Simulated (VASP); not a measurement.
# P2F in VASP: relaxation of the atoms with PBE+D3(BJ)

Aim: the relaxation of the atoms of P2F with PBE+D3(BJ).

All numbers are computed with VASP 6.6.1; they aren't measurements. Logs are shortened: lines on timing, memory, paths and dates and some standing lists are left out, and cuts for length are marked.

## Step 1: The cell of the first run

The cell holds a slab with vacuum, 3 atoms: a = 3.254 Å, b = 3.254 Å, c = 16.745 Å, α = 90.00°, β = 90.00°, γ = 120.00°.

## Step 2: Relaxation of the atoms, PBE+D3(BJ), collinear spin

Input file INCAR:

```
SYSTEM = P2F
PREC = Accurate
ENCUT = 520
EDIFF = 1E-6
ISMEAR = 0
SIGMA = 0.05
LREAL = .False.
LASPH = .True.
NELM = 150
ALGO = Normal
ISIF = 2
LWAVE = .False.
LCHARG = .False.
ISPIN = 2
MAGMOM = 0 0 1
LORBIT = 11
LDIPOL = .True.
IDIPOL = 3
DIPOL = 0.5 0.5 0.308
GGA = PE
IVDW = 12
IBRION = 2
NSW = 36
EDIFFG = -0.025
LUSENCCL = .False.
```

Input file KPOINTS:

```
regular mesh
0
Gamma
  9 9 1
  0 0 0
```

Input file POSCAR:

```
P2F
1.0
    3.2540552129      0.0000000000      0.0000000000
   -1.6270276064      2.8180944797      0.0000000000
    0.0000000000      0.0000000000     16.7452459544
P F
2 1
Selective dynamics
Direct
    0.3333333333      0.6666666667      0.3132379165  F F F
    0.6666666667      0.3333333333      0.2388737682  F F F
    0.8333333333      1.0000000000      0.3708264749  F F T
```

Potentials or basis: VASP PAW PBE potentials, release 64 (P, F).

Launch:

```
$ cat potpaw_PBE.64/P/POTCAR potpaw_PBE.64/F/POTCAR > POTCAR
$ mpirun -np 1 vasp_std > vasp.out
```

OUTCAR:

```text
SYSTEM = P2F
   PREC = Accurate
   ENCUT = 520
   EDIFF = 1E-6
   ISMEAR = 0
   LREAL = .False.
   LASPH = .True.
   NELM = 150
   ISIF = 2
   ISPIN = 2
   LORBIT = 11
   GGA = PE
   IVDW = 12
   IBRION = 2
   NSW = 36
   EDIFFG = -0.025
 IVDW          = 12

 ion  position               nearest neighbor table
   1  0.333  0.667  0.313-   3 1.73   3 2.18   2 2.25   2 2.25   2 2.25
   2  0.667  0.333  0.239-   1 2.25   1 2.25   1 2.25
   3  0.833  0.000  0.371-   1 1.73   1 2.18

  LATTYP: Found a hexagonal cell.
 ALAT       =     3.2540552129
 C/A-ratio  =     5.1459624557

  Lattice vectors:

 A1 = (   3.2540552129,   0.0000000000,   0.0000000000)
 A2 = (  -1.6270276064,   2.8180944797,   0.0000000000)
 A3 = (   0.0000000000,   0.0000000000,  16.7452459544)

Analysis of symmetry for initial positions (statically):
=====================================================================
 Subroutine PRICEL returns:
 Original cell was already a primitive cell.

 Routine SETGRP: Setting up the symmetry group for a
 hexagonal supercell.

 Subroutine GETGRP returns: Found  1 space group operations
 (whereof  1 operations were pure point group operations)
 out of a pool of 24 trial point group operations.

The static configuration has the point symmetry C_1 .

Analysis of symmetry for dynamics (positions and initial velocities):
=====================================================================
 Subroutine PRICEL returns:
 Original cell was already a primitive cell.

 Routine SETGRP: Setting up the symmetry group for a
 hexagonal supercell.

 Subroutine GETGRP returns: Found  1 space group operations
 (whereof  1 operations were pure point group operations)
 out of a pool of 24 trial point group operations.

The dynamic configuration has the point symmetry C_1 .

Analysis of constrained symmetry for selective dynamics:
=====================================================================
 Subroutine PRICEL returns:
 Original cell was already a primitive cell.

 Routine SETGRP: Setting up the symmetry group for a
 hexagonal supercell.

 Subroutine GETGRP returns: Found  1 space group operations
 (whereof  1 operations were pure point group operations)
 out of a pool of 24 trial point group operations.

The constrained configuration has the point symmetry C_1 .

Analysis of structural, dynamic, and magnetic symmetry:
=====================================================================
 Subroutine PRICEL returns:
 Original cell was already a primitive cell.

 Routine SETGRP: Setting up the symmetry group for a
 hexagonal supercell.

 Subroutine GETGRP returns: Found  1 space group operations
 (whereof  1 operations were pure point group operations)
 out of a pool of 24 trial point group operations.

The overall configuration has the point symmetry C_1 .

 Subroutine INISYM returns: Found  1 space group operations
 (whereof  1 operations are pure point group operations),
 and found     1 'primitive' translations

----------------------------------------------------------------------------------------

                                     Primitive cell

  volume of cell :     153.5578

  direct lattice vectors                    reciprocal lattice vectors
     3.254055213  0.000000000  0.000000000     0.307308861  0.177424853 -0.000000000
    -1.627027606  2.818094480  0.000000000     0.000000000  0.354849707  0.000000000
     0.000000000  0.000000000 16.745245954     0.000000000 -0.000000000  0.059718442

  length of vectors
     3.254055213  3.254055213 16.745245954     0.354849707  0.354849707  0.059718442

  position of ions in fractional coordinates (direct lattice)
     0.333333333  0.666666667  0.313237917
     0.666666667  0.333333333  0.238873768
     0.833333333  0.000000000  0.370826475

  ion indices of the primitive-cell ions
   primitive index   ion index
                 1           1
                 2           2
                 3           3

[... 74 lines left out ...]
   NSW    =     36    number of steps for IOM
   IBRION =      2    ionic relax: 0-MD 1-quasi-New 2-CG
   NFREE  =      1    steps in history (QN), initial steepest desc. (CG)
   ISIF   =      2    stress and relaxation
   ISYM   =      2    0-nonsym 1-usesym 2-fastsym
   POTIM  = 0.5000    time-step for ionic-motion
   TEBEG  =    0.0;   TEEND  =   0.0 temperature during run
   PSTRESS=    0.0 pullay stress
   NELECT =      17.0000    total number of electrons
   NUPDOWN=      -1.0000    fix difference up-down
   EMIN   =  10.00;   EMAX   =-10.00  energy-range for DOS
   EFERMI =   0.00;   METHOD = LEGACY
   ISMEAR =     0;   SIGMA  =   0.05  broadening in eV -4-tet -1-fermi 0-gaus
   EFERMI_NEDOS =   21; number of points for ismear=-14 and -15
   IALGO  =     38    algorithm
   IMIX   =      4    mixing-type and parameters
     AMIX     =   0.40;   BMIX     =  1.00
     AMIX_MAG =   1.60;   BMIX_MAG =  1.00
  volume/ion in A,a.u.               =      51.19       345.42
  Fermi-wavevector in a.u.,A,eV,Ry     =   0.786081  1.485477  8.407351  0.617923
  Thomas-Fermi vector in A             =   1.890547
   LORBIT       =     11    0 simple, 1 ext, 2 COOP (PROOUT), +10 PAW based schemes
   GGA     = PE    functional components
   LHFCALC =     F    Hartree Fock is set to
   AEXX    =    0.0000 exact exchange contribution
   IVDW    =    12    specifies the selected vdW correction
   LEPSILON=     F    determine dielectric tensor
   LRPA    =     F    only Hartree local field effects (RPA)
 conjugate gradient relaxation of ions
 spin polarized calculation
 Gauss-broadening in eV      SIGMA  =   0.05
  energy-cutoff  :      520.00
  volume of cell :      153.56
 maximum number of plane-waves:      4164
   NGX = 13   NGY = 13   NGZ = 63

 dipolmoment           0.000000      0.000000     -0.000865 electrons x Angstroem

--------------------------------------- Ionic step        1  -------------------------------------------

 number of electron      17.0000012 magnetization       0.7082259

 Free energy of the ion-electron system (eV)
  ---------------------------------------------------
  ext. energy  EPLUGINS =         0.00000000
  ---------------------------------------------------
  free energy    TOTEN  =       -13.46855876 eV

  energy without entropy =      -13.46750334  energy(sigma->0) =      -13.46803105

------------------------ aborting loop because EDIFF is reached ----------------------------------------

 vacuum level on the upper side and lower side of the slab       (xc-potential included)        -0.074        -0.018

 Edisp (eV)   -0.53625

 E8    (eV) :    -0.2081

  FORCE on cell =-STRESS in cart. coord.  units (eV):
  Direction    XX          YY          ZZ          XY          YZ          ZX
  --------------------------------------------------------------------------------------
  -------------------------------------------------------------------------------------
  Total       2.64082     4.01316     2.79133     0.86659    -0.20889     1.86783
  in kB      27.55352    41.87218    29.12396     9.04175    -2.17954    19.48840
  external pressure =       32.85 kB  Pullay stress =        0.00 kB
[... 106 lines left out ...]
--------------------------------------- Ionic step        4  -------------------------------------------

 number of electron      17.0000012 magnetization       0.2514219

 dipolmoment           0.000000      0.000000      0.110024 electrons x Angstroem

 Free energy of the ion-electron system (eV)
  ---------------------------------------------------
  ext. energy  EPLUGINS =         0.00000000
  ---------------------------------------------------
  free energy    TOTEN  =       -13.94239266 eV

  energy without entropy =      -13.94141915  energy(sigma->0) =      -13.94190590

 E-fermi :  -2.8122     XC(G=0):  -3.5769

 val. band max:       -2.8489482487   @ k =  -0.2222   0.2222   0.0000
 cond. band min:      -2.7728324575   @ k =   0.3333   0.1111   0.0000
 fundamental gap:      0.0761157912
 Fermi energy:        -2.8121788788

 spin component 1

 k-point     1 :       0.0000    0.0000    0.0000
  band No.  band energies     occupation
      1     -26.0320      1.00000
      2     -17.6741      1.00000
      3     -10.3487      1.00000
      4      -7.6356      1.00000
      5      -6.4636      1.00000
      6      -6.3095      1.00000
      7      -3.7108      1.00000
      8      -3.6488      1.00000
      9      -2.9675      0.99999
     10       0.3301      0.00000
     11       0.5274      0.00000
     12       1.0555      0.00000
     13       1.8333      0.00000
[... 356 lines left out ...]
      2     -15.4358      1.00000
      3     -11.8968      1.00000
      4      -8.9650      1.00000
      5      -7.9983      1.00000
      6      -7.3179      1.00000
      7      -5.9005      1.00000
      8      -5.2671      1.00000
      9      -2.7032      0.00103
     10       0.0932      0.00000
     11       1.0963      0.00000
     12       1.8357      0.00000
     13       4.4606      0.00000

 [... further k-points ...]

 spin component 2

 k-point     1 :       0.0000    0.0000    0.0000
  band No.  band energies     occupation
      1     -25.9516      1.00000
      2     -17.6107      1.00000
      3     -10.2128      1.00000
      4      -7.5178      1.00000
      5      -6.4166      1.00000
      6      -6.2455      1.00000
      7      -3.6177      1.00000
      8      -3.5529      1.00000
      9      -2.7600      0.06998
     10       0.4126      0.00000
     11       0.5880      0.00000
     12       1.1139      0.00000
     13       1.9353      0.00000
[... 369 lines left out ...]
 [... further k-points ...]

------------------------ aborting loop because EDIFF is reached ----------------------------------------

 vacuum level on the upper side and lower side of the slab       (xc-potential included)         1.049        -1.053

 Edisp (eV)   -0.52731

 E8    (eV) :    -0.2051

  FORCE on cell =-STRESS in cart. coord.  units (eV):
  Direction    XX          YY          ZZ          XY          YZ          ZX
  --------------------------------------------------------------------------------------
  -------------------------------------------------------------------------------------
  Total       0.08411     0.35548    -0.64819    -0.35954    -0.57582     0.50208
  in kB       0.87754     3.70892    -6.76300    -3.75136    -6.00789     5.23861
  external pressure =       -0.73 kB  Pullay stress =        0.00 kB
[... 18 lines left out ...]
  FREE ENERGIE OF THE ION-ELECTRON SYSTEM (eV)
  ---------------------------------------------------
  free  energy   TOTEN  =       -14.4697065068 eV

  energy  without entropy=      -14.4687329995  energy(sigma->0) =      -14.46921975

 reached required accuracy - stopping structural energy minimisation

 vacuum level on the upper side and lower side of the slab         4.399         2.227

 total charge

# of ion       s       p       d       tot
------------------------------------------
    1        1.117   1.209   0.000   2.326
    2        1.087   1.375   0.000   2.462
    3        1.755   4.257   0.000   6.011
--------------------------------------------------
tot          3.958   6.840   0.000  10.799

 magnetization (x)

# of ion       s       p       d       tot
------------------------------------------
    1        0.023   0.045   0.000   0.068
    2        0.002   0.039   0.000   0.041
    3        0.003   0.036   0.000   0.039
--------------------------------------------------
tot          0.028   0.120   0.000   0.148
```

It took 11 min on 1 × NVIDIA H100 80GB with 1 thread of AMD EPYC 7R13 (Zen 3), shared host; peak memory 1.4 GiB.

What came out:

```
Free energy                                           : -14.4697 eV
Energy gained by relaxing                             : 155.0 meV/atom
Ionic steps                                           : 4
Net moment                                            : 0.25 μB per cell
Site moments                                          : P +0.07, +0.04; F +0.04 μB
Valence electrons inside the program's atomic spheres : P 2.33, 2.46; F 6.01
Dispersion energy per atom                            : -0.176 eV
```

The path:
| step | energy change (eV) | largest force on free atoms (eV/Å) | pressure (GPa) |
| --- | --- | --- | --- |
| 1 | 0.0000 | 2.8841 | 3.28 |
| 2 | -0.3084 | 1.5537 | 1.72 |
| 3 | -0.4581 | 0.3103 | 0.24 |
| 4 | -0.4649 | 0.0236 | -0.07 |

Final structure:
```yaml
crystal:
  lattice:
    - [3.25406, 0.00000, 0.00000]
    - [-1.62703, 2.81809, 0.00000]
    - [0.00000, 0.00000, 16.74525]
  atoms:
    - { symbol: P, position: [0.33333, 0.66667, 0.31324] }
    - { symbol: P, position: [0.66667, 0.33333, 0.23887] }
    - { symbol: F, position: [0.83333, 0.00000, 0.39126] }
```

Caveat: a moment this small can come from the mesh or the smearing.
